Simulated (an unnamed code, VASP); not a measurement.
# One calculation of Ni, two programs

POSCAR

```
Ni
1.0
    0.0000000000      2.6098538327      2.6098538327
    2.6098538327      0.0000000000      2.6098538327
    2.6098538327      2.6098538327      0.0000000000
Ni
2
Direct
    0.1250000000      0.1250000000      0.1250000000
    0.8750000000      0.8750000000      0.8750000000
```

Contents of INCAR.step1:

```
SYSTEM = Ni
ALGO = Normal ; EDIFF = 1E-4
ENCUT = 520 ; GGA = PE
ISMEAR = -1 ; ISPIN = 2
LASPH = .True. ; LCHARG = .False.
LMAXMIX = 4 ; LREAL = .False.
LWAVE = .True. ; MAGMOM = 0.93 0.93
NBANDS = 21 ; NELM = 150
PREC = Accurate ; SIGMA = 0.05
```

The input INCAR.step2:

```
SYSTEM = Ni
ALGO = Normal ; EDIFF = 1E-6
ENCUT = 520 ; ISIF = 2
ISMEAR = -1 ; ISPIN = 2
ISTART = 1 ; LASPH = .True.
LCHARG = .False. ; LMAXMIX = 4
LMIXTAU = .True. ; LORBIT = 11
LREAL = .False. ; LWAVE = .False.
MAGMOM = 0.93 0.93 ; METAGGA = R2SCAN
NBANDS = 21 ; NELM = 150
PREC = Accurate ; SIGMA = 0.05
```

File KPOINTS:

```
k-points
0
Gamma
  12 12 12
  0 0 0
```

Input for the unnamed code:

```yaml
crystal:
  lattice:
    - [0.0, 2.6098538327, 2.6098538327]
    - [2.6098538327, 0.0, 2.6098538327]
    - [2.6098538327, 2.6098538327, 0.0]
  atoms:
    - { symbol: Ni, position: [0.125, 0.125, 0.125], spin: 0.93 }
    - { symbol: Ni, position: [0.875, 0.875, 0.875], spin: 0.93 }
hamiltonian:
  xc: r2scan
  pseudopotentials:
    kind: paw
    paw:
      Ni: "pseudopotentials/Ni.paw"
basis:
  ecutwfc: 500
  fft_grid_basis: typed
kpoints:
  mp_grid: { grid: [12, 12, 12], shift: [0, 0, 0] }
magnetization:
  spin_polarized: true
scf:
  occupations: { method: fermi_dirac, width: 0.05 }
  lower_state_search: "off"
output:
  stress: true
  write_density: true
  write_potential: true
  elf: true
  volumetric_format: npy
```

Alike in both runs: task single point; functional r2SCAN; k mesh 12 × 12 × 12; occupations fermi-dirac, width 0.05 eV; collinear spin.

|  | VASP | unnamed code |
| --- | --- | --- |
| version | VASP 6.6.1 | unnamed code |
| potentials or method | VASP PAW PBE potentials, release 64 (Ni) | plane waves (500 eV) with PAW, scalar-relativistic |
| plane-wave cutoff (eV) | 520 | 500 |
| valence electrons in the cell | 20 | 36 |

```csv
,VASP,unnamed code,unnamed code less VASP
pressure (GPa),-8.4,-8.4,+0.03
net moment per atom (μB),0.88,0.91,+0.026
size of the moment on the site where the two differ most (μB),0.90,0.99,+0.085
```

VASP's potentials were made for PBE, not for r2SCAN. Site moments also hang on the region over which each program counts them. With one functional, cell and mesh, what is left measures potentials, basis and numerics. VASP's potentials hold 20 valence electrons a cell and the unnamed code's 36, so a difference there can come from the potentials and not from the codes. The unnamed code's warnings: stability check not made.

Run times:

- unnamed code: 51 s of wall time on 1 thread of an Intel Xeon Platinum 8259CL (Skylake/Cascade Lake), started by `dft run input.yaml --threads 1 --pin off --max-ram 3584MiB --backend cpu --events-out ev --progress --plain --runs-dir out`.

Each time is that of a single run on a shared host, so it is rough. A time includes anything else that the run computed. The unnamed code was a development build. These times show the scale of the cost.
